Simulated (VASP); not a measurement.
InAs, 4 atoms in the cell. The cell holds a slab with vacuum, 4 atoms: a = 4.335 Å, b = 4.335 Å, c = 18.839 Å, α = 90.00°, β = 90.00°, γ = 120.00°.  This cell differs from its parent crystal: layers slid over each other.

| Property | Result |
| --- | --- |
| Program | VASP 6.6.1 |
| Task | single point |
| Functional | PBE |
| Dispersion | D3(BJ) |
| Potentials or basis | VASP PAW PBE potentials, release 64 (In_d, As) |
| Cutoff | 400 eV |
| k mesh | 6 × 6 × 1 |
| Occupations | gaussian, width 0.05 eV |
| Spin | no spin polarisation |
| Dipole correction | yes |
| Further INCAR settings | ALGO = Normal; EDIFF = 1e-06; NBANDS = 26; NELMDL = -8 |

Potentials or basis: VASP PAW PBE potentials, release 64 (In_d, As).

Command:

```sh
$ cat potpaw_PBE.64/In_d/POTCAR potpaw_PBE.64/As/POTCAR > POTCAR
$ mpirun -np 1 vasp_std > vasp.out
```

Hardware: 1 thread of Intel Xeon 8481C, on a shared host.

**Question.** How long does it take, and how much memory?

**Answer.** Wall time 3.4 min on 1 thread of Intel Xeon 8481C, on a shared host, peak memory 0.34 GiB. Counts: scf iterations 27, k points 13.
